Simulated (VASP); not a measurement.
# SiC (P6_3mc) in VASP: further runs, part 3 of 3

VASP 6.6.1. Earlier steps stand in the parts before.

### 5 Vibrations by perturbation theory, PBEsol

This run uses another cell than the first one, of 10.34 Å³/atom.

INCAR

```
SYSTEM = SiC
PREC = Accurate
ENCUT = 520
EDIFF = 1E-8
ISMEAR = 0
SIGMA = 0.01
LREAL = .FALSE.
LASPH = .TRUE.
NELM = 100
ALGO = Normal
ISIF = 2
LWAVE = .FALSE.
LCHARG = .TRUE.
GGA = PS
IBRION = 8
NSW = 1
```

KPOINTS

```
regular mesh
0
G
  8 8 4
  0 0 0
```

POSCAR

```
SiC
1.0
    3.0757714490      0.0000000000      0.0000000000
   -1.5378857245      2.6636962111      0.0000000000
    0.0000000000      0.0000000000      5.0475310059
Si C
2 2
Direct
    0.3333333333      0.6666666667      0.0045932620
    0.6666666667      0.3333333333      0.5045932620
    0.3333333333      0.6666666667      0.3804067380
    0.6666666667      0.3333333333      0.8804067380
```

Potentials or basis: VASP PAW PBE potentials, release 64 (Si, C).

Launch:

```bash
cat potpaw_PBE.64/Si/POTCAR potpaw_PBE.64/C/POTCAR > POTCAR
mpirun -np 1 vasp_std > vasp.out
```

OUTCAR:

```text
SYSTEM = SiC
   PREC = Accurate
   ENCUT = 520
   EDIFF = 1E-8
   ISMEAR = 0
   LREAL = .FALSE.
   LASPH = .TRUE.
   NELM = 100
   ISIF = 2
   GGA = PS
   IBRION = 8
   NSW = 1

 ion  position               nearest neighbor table
   1  0.333  0.667  0.005-   4 1.88   4 1.88   4 1.88   3 1.90   2 3.09   2 3.09   2 3.09   2 3.09
                             2 3.09   2 3.09
   2  0.667  0.333  0.505-   3 1.88   3 1.88   3 1.88   4 1.90   1 3.09   1 3.09   1 3.09   1 3.09
                             1 3.09   1 3.09
   3  0.333  0.667  0.380-   2 1.88   2 1.88   2 1.88   1 1.90
   4  0.667  0.333  0.880-   1 1.88   1 1.88   1 1.88   2 1.90

  LATTYP: Found a hexagonal cell.
 ALAT       =     3.0757714490
 C/A-ratio  =     1.6410617920

  Lattice vectors:

 A1 = (   3.0757714490,   0.0000000000,   0.0000000000)
 A2 = (  -1.5378857245,   2.6636962111,   0.0000000000)
 A3 = (   0.0000000000,   0.0000000000,   5.0475310059)

Analysis of symmetry for initial positions (statically):
=====================================================================
 Subroutine PRICEL returns:
 Original cell was already a primitive cell.

 Routine SETGRP: Setting up the symmetry group for a
 hexagonal supercell.

 Subroutine GETGRP returns: Found 12 space group operations
 (whereof  6 operations were pure point group operations)
[... 589 lines left out ...]
  free energy    TOTEN  =        -0.13507505 eV

  energy without entropy =       -0.13507505

------------------------ aborting loop because EDIFF is reached ----------------------------------------

 INTERNAL STRAIN TENSOR  FOR ION    3  DIRECTION 3   (eV/Angst):
 -----------------------------------------------------------------------------
     5.26066  0.00000 -0.00000
    -0.00000  5.26066  0.00000
    -0.00000  0.00000 -9.99458

 INTERNAL STRAIN TENSOR FOR ION    4 for displacements in x,y,z  (eV/Angst):
          X           Y           Z          XY          YZ          ZX
  --------------------------------------------------------------------------------
  x     0.00000    -0.00000     0.00000     9.72927     0.00000     5.92489
  y     9.72927    -9.72927    -0.00000     0.00000     6.09657     0.00000
  z     5.26066     5.26066    -9.99458     0.00000     0.00000     0.00000

 SECOND DERIVATIVES (NOT SYMMETRIZED)
 ------------------------------------
               1X          1Y          1Z          2X          2Y          2Z          3X          3Y          3Z          4X          4Y          4Z
  1X   -20.030449    0.000000    0.000000    0.633732   -0.000000    0.000000    2.062511   -0.000000    0.000000   17.334206    0.000000   -0.000000
  1Y    -0.000000  -20.030449    0.000000    0.000000    0.633732    0.000000    0.000000    2.062511    0.000000    0.000000   17.334206    0.000000
  1Z     0.000000    0.000000  -27.008361    0.000000   -0.000000    9.038919    0.000000   -0.000000    9.015090    0.000000   -0.000000    8.954352
  2X     0.633732    0.000000    0.000000  -20.030449   -0.000000    0.000000   17.334206   -0.000000    0.000000    2.062511   -0.000000   -0.000000
  2Y    -0.000000    0.633732    0.000000    0.000000  -20.030449    0.000000    0.000000   17.334206    0.000000    0.000000    2.062511    0.000000
  2Z     0.000000    0.000000    9.038919    0.000000    0.000000  -27.008361   -0.000000    0.000000    8.954352    0.000000    0.000000    9.015090
  3X     2.063068    0.000000    0.000000   17.334174   -0.000000    0.000000  -19.412251    0.000000    0.000000    0.015009    0.000000    0.000000
  3Y     0.000000    2.063068    0.000000    0.000000   17.334174    0.000000    0.000000  -19.412251    0.000000    0.000000    0.015009    0.000000
  3Z     0.000000   -0.000000    8.945653    0.000000    0.000000    9.024405    0.000000    0.000000  -24.129455    0.000000   -0.000000    6.159397
  4X    17.334174    0.000000   -0.000000    2.063068    0.000000    0.000000    0.015009    0.000000    0.000000  -19.412251   -0.000000    0.000000
  4Y     0.000000   17.334174    0.000000    0.000000    2.063068   -0.000000    0.000000    0.015009    0.000000    0.000000  -19.412251   -0.000000
  4Z     0.000000    0.000000    9.024405   -0.000000    0.000000    8.945653    0.000000    0.000000    6.159397    0.000000    0.000000  -24.129455

 Eigenvectors and eigenvalues of the dynamical matrix
 ----------------------------------------------------

   1 f  =   24.825760 THz   155.984854 2PiTHz  828.098233 cm-1   102.671049 meV
             X         Y         Z           dx          dy          dz
     -0.000000  1.775797  0.023185    -0.000000    0.000000   -0.000280
      1.537886  0.887899  2.546950    -0.000000    0.000000    0.000280
     -0.000000  1.775797  1.920115     0.000000   -0.000000   -0.707107
      1.537886  0.887899  4.443880     0.000000   -0.000000    0.707107
[... 71 lines left out ...]
  12 f/i=    0.000180 THz     0.001128 2PiTHz    0.005989 cm-1     0.000743 meV
             X         Y         Z           dx          dy          dz
     -0.000000  1.775797  0.023185    -0.000000   -0.000000    0.591799
      1.537886  0.887899  2.546950    -0.000000   -0.000000    0.591799
     -0.000000  1.775797  1.920115    -0.000000   -0.000000    0.387007
      1.537886  0.887899  4.443880    -0.000000   -0.000000    0.387007

--------------------------------------------------------------------------------------------------------

 ELASTIC MODULI CONTR FROM IONIC RELAXATION (kBar)
 Direction    XX          YY          ZZ          XY          YZ          ZX
 --------------------------------------------------------------------------------
 XX        -497.1646    258.2377    227.0220     -0.0000     -0.0000     -0.0000
 YY         258.2377   -497.1646    227.0220     -0.0000      0.0000      0.0000
 ZZ         227.0220    227.0220   -431.4206      0.0000     -0.0000      0.0000
 XY          -0.0000     -0.0000      0.0000   -377.7012     -0.0000      0.0000
 YZ          -0.0000      0.0000     -0.0000     -0.0000   -130.4649     -0.0000
 ZX          -0.0000      0.0000      0.0000      0.0000     -0.0000   -139.4774
 --------------------------------------------------------------------------------
```

stdout:

```text
POSCAR found type information on POSCAR SiC
 POSCAR found :  2 types and       4 ions
 scaLAPACK will be used
 -----------------------------------------------------------------------------
|                                                                             |
|                                                                             |
|     You enforced a specific xc type in the INCAR file but a different       |
|     I HOPE YOU KNOW WHAT YOU ARE DOING!                                     |
|                                                                             |
 -----------------------------------------------------------------------------

 LDA part: xc-table for (Slater+PW92), standard interpolation
 POSCAR, INCAR and KPOINTS ok, starting setup
 FFT: planning ... GRIDC
 FFT: planning ... GRID_SOFT
 FFT: planning ... GRID
 WAVECAR not read
 entering main loop
 Linear response reoptimize wavefunctions to high precision
 Linear response DOF=           4
 Linear response progress:
 first order change of Fermi-energy  -0.73319E-02
 force on displaced ion       1 direction 1 : -20.030  -0.002   0.000
 Linear response progress:
 first order change of Fermi-energy   0.91299E-01
 force on displaced ion       1 direction 3 :   0.000   0.000 -27.008
 Linear response progress:
 first order change of Fermi-energy  -0.16111E-01
 force on displaced ion       3 direction 1 : -19.412   0.000  -0.000
 Linear response progress:
 first order change of Fermi-energy  -0.26635E+01
 force on displaced ion       3 direction 3 :  -0.000  -0.000 -24.129
 Linear response finished
```

It took 2.6 min on 1 thread of Intel Xeon Platinum 8375C at 2.90GHz (Ice Lake), shared host; peak memory 0.3 GiB.

What came out:

| Property | Result |
| --- | --- |
| Highest phonon frequency at Γ, LO-TO splitting left out | 828 cm⁻¹ |

Phonon frequencies in cm⁻¹ (negative: imaginary):
| q point | frequencies |
| --- | --- |
| (0.000, 0.000, 0.000) | 0 0 0 253 253 591 759 759 762 792 792 828 |

Caveat: the PAW data sets were made with another functional, which shifts forces and pressure a little.

### 6 Vibrations by perturbation theory, PBEsol (10.55 Å³/atom)

This run uses another cell than the first one, of 10.55 Å³/atom.

INCAR

```
ALGO     = Normal         # electronic algorithm
EDIFF    = 1E-8           # SCF threshold, eV
ENCUT    = 520            # plane-wave cutoff, eV
GGA      = PS             # functional
IBRION   = 8              # ionic algorithm
ISIF     = 2              # what is computed and relaxed
ISMEAR   = 0              # smearing method
LASPH    = True           # aspherical terms in the spheres
LCHARG   = True           # write CHGCAR
LREAL    = False          # projectors in reciprocal space
LWAVE    = False          # write WAVECAR
NBANDS   = 16             # bands
NELM     = 100            # most SCF steps
NSW      = 1              # ionic steps
PREC     = Accurate       # precision mode
SIGMA    = 0.01           # smearing width, eV
```

KPOINTS

```
k-points
0
Gamma
  8 8 4
```

POSCAR

```
SiC
1.0
    3.0961413900      0.0000000000      0.0000000000
   -1.5480706950      2.6813370974      0.0000000000
    0.0000000000      0.0000000000      5.0809593378
Si C
2 2
Direct
    0.3333333333      0.6666666667      0.0045591678
    0.6666666667      0.3333333333      0.5045591678
    0.3333333333      0.6666666667      0.3804408322
    0.6666666667      0.3333333333      0.8804408322
```

Potentials or basis: VASP PAW PBE potentials, release 64 (Si, C).

Launch:

```bash
cat potpaw_PBE.64/Si/POTCAR potpaw_PBE.64/C/POTCAR > POTCAR
mpirun -np 1 vasp_std > vasp.out
```

OUTCAR:

```text
EDIFF = 1E-8
   ENCUT = 520
   GGA = PS
   IBRION = 8
   ISIF = 2
   ISMEAR = 0
   LASPH = True
   LREAL = False
   NELM = 100
   NSW = 1
   PREC = Accurate

 ion  position               nearest neighbor table
   1  0.333  0.667  0.005-   4 1.90   4 1.90   4 1.90   3 1.91   2 3.11   2 3.11   2 3.11   2 3.11
                             2 3.11   2 3.11
   2  0.667  0.333  0.505-   3 1.90   3 1.90   3 1.90   4 1.91   1 3.11   1 3.11   1 3.11   1 3.11
                             1 3.11   1 3.11
   3  0.333  0.667  0.380-   2 1.90   2 1.90   2 1.90   1 1.91
   4  0.667  0.333  0.880-   1 1.90   1 1.90   1 1.90   2 1.91

  LATTYP: Found a hexagonal cell.
 ALAT       =     3.0961413900
 C/A-ratio  =     1.6410617920

  Lattice vectors:

 A1 = (   3.0961413900,   0.0000000000,   0.0000000000)
[... 723 lines left out ...]
  2X     0.609557    0.000000   -0.000000  -19.159937    0.000000    0.000000   16.446342    0.000000   -0.000000    2.104039    0.000000    0.000000
  2Y     0.000000    0.609557    0.000000    0.000000  -19.159937    0.000000   -0.000000   16.446342    0.000000   -0.000000    2.104039   -0.000000
  2Z     0.000000    0.000000    8.797276    0.000000    0.000000  -25.965298    0.000000    0.000000    8.856758    0.000000    0.000000    8.311264
  3X     2.105057    0.000000   -0.000000   16.446601    0.000000   -0.000000  -18.538026    0.000000   -0.000000   -0.013632    0.000000   -0.000000
  3Y     0.000000    2.105057    0.000000    0.000000   16.446601    0.000000    0.000000  -18.538026    0.000000   -0.000000   -0.013632    0.000000
  3Z     0.000000   -0.000000    8.246449   -0.000000    0.000000    8.922139    0.000000    0.000000  -23.043345    0.000000    0.000000    5.874757
  4X    16.446601    0.000000    0.000000    2.105057    0.000000    0.000000   -0.013632    0.000000    0.000000  -18.538026    0.000000   -0.000000
  4Y     0.000000   16.446601    0.000000    0.000000    2.105057   -0.000000    0.000000   -0.013632   -0.000000    0.000000  -18.538026    0.000000
  4Z     0.000000   -0.000000    8.922139    0.000000    0.000000    8.246449   -0.000000   -0.000000    5.874757    0.000000    0.000000  -23.043345

 Eigenvectors and eigenvalues of the dynamical matrix
 ----------------------------------------------------

   1 f  =   24.262254 THz   152.444240 2PiTHz  809.301694 cm-1   100.340577 meV
             X         Y         Z           dx          dy          dz
     -0.000000  1.787558  0.023165     0.000000   -0.000000   -0.020070
      1.548071  0.893779  2.563645     0.000000   -0.000000    0.020070
     -0.000000  1.787558  1.933004    -0.000000    0.000000   -0.706822
      1.548071  0.893779  4.473484    -0.000000    0.000000    0.706822
[... 71 lines left out ...]
  12 f/i=    0.000366 THz     0.002301 2PiTHz    0.012215 cm-1     0.001515 meV
             X         Y         Z           dx          dy          dz
     -0.000000  1.787558  0.023165     0.476095    0.351515    0.000000
      1.548071  0.893779  2.563645     0.476095    0.351515    0.000000
     -0.000000  1.787558  1.933004     0.311337    0.229870    0.000000
      1.548071  0.893779  4.473484     0.311337    0.229870    0.000000

--------------------------------------------------------------------------------------------------------

 ELASTIC MODULI CONTR FROM IONIC RELAXATION (kBar)
 Direction    XX          YY          ZZ          XY          YZ          ZX
 --------------------------------------------------------------------------------
 XX        -413.2382    221.6885    180.2681      0.0000      0.0000      0.0000
 YY         221.6885   -413.2382    180.2681     -0.0000     -0.0000     -0.0000
 ZZ         180.2681    180.2681   -339.3019      0.0000     -0.0000     -0.0000
 XY           0.0000     -0.0000      0.0000   -317.4633     -0.0000     -0.0000
 YZ          -0.0000     -0.0000     -0.0000     -0.0000   -107.2314     -0.0000
 ZX           0.0000     -0.0000     -0.0000      0.0000     -0.0000   -115.3373
 --------------------------------------------------------------------------------
```

OSZICAR:

```text
N       E                     dE             d eps       ncg     rms          rms(c)
DAV:   1     0.236549766952E+02    0.23655E+02   -0.70351E+03   960   0.892E+02
DAV:   2    -0.327453795410E+02   -0.56400E+02   -0.52181E+02  1368   0.158E+02
DAV:   3    -0.352945344102E+02   -0.25492E+01   -0.25402E+01  1256   0.305E+01
[... 71 lines left out ...]
RMM:   8    -0.134191124120E+00   -0.61277E-06   -0.81558E-08  2048   0.344E-04    0.153E-04
RMM:   9    -0.134190672337E+00    0.45178E-06    0.42523E-08  1965   0.130E-04    0.170E-05
RMM:  10    -0.134190742024E+00   -0.69687E-07   -0.49851E-08  2058   0.204E-05    0.700E-06
RMM:  11    -0.134190762115E+00   -0.20091E-07   -0.48288E-09  1987   0.884E-06    0.169E-06
RMM:  12    -0.134190757424E+00    0.46913E-08    0.13100E-09  1867   0.232E-06    0.547E-07
 Linear response finished
```

Wall time 3.4 min (1 thread of Intel Xeon Platinum 8375C at 2.90GHz (Ice Lake), shared host); peak memory 0.33 GiB.

Results:

- Highest phonon frequency at Γ, LO-TO splitting left out: 809 cm⁻¹

Phonon frequencies in cm⁻¹ (negative: imaginary):
```csv
q point,frequencies
"(0.000, 0.000, 0.000)",0 0 0 254 254 580 739 739 745 774 774 809
```

Caveat: the cell stands under pressure or tension, which shifts response properties; the PAW data sets were made with another functional, which shifts forces and pressure a little.
